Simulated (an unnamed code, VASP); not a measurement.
Two plane-wave programs on Bi

```
Bi
1.0
     3.74679    0.00000    0.00000
    -1.87339    3.24481    0.00000
     0.00000    0.00000   12.08412
Bi
4
Direct
  0.00000 0.00000 0.00000
  0.00000 0.00000 0.50000
  0.33333 0.66667 0.75000
  0.66667 0.33333 0.25000
```

Alike in both runs: task relaxation of cell and atoms; functional PBEsol; k mesh 6 × 6 × 2; occupations gaussian, width 0.1 eV; no spin polarisation.

```csv
,VASP,unnamed code
version,VASP 6.6.1,unnamed code
potentials or method,"VASP PAW PBE potentials, release 64 (Bi_d)","scalar-relativistic, plane waves, PAW"
plane-wave cutoff (eV),600,420
valence electrons in the cell,60,60
```

The unnamed code gave:

- gap on the k mesh at the Fermi level, each at its own relaxed structure (eV): none
- relaxed volume (Å³/atom): 29.91
- relaxed length of the cell vector where the two differ most in proportion (Å): 11.604

Question: Estimate VASP's values.

Answer: gap on the k mesh at the Fermi level, each at its own relaxed structure (eV): none; relaxed volume (Å³/atom): 29.83; relaxed length of the cell vector where the two differ most in proportion (Å): 11.567.

VASP's potentials were made for PBE, not for PBEsol. A gap of «none» marks a metal or a gap that the smearing closes.

Neither program's run includes spin-orbit coupling. Noted on VASP's run: the volume moved by over 15 %.
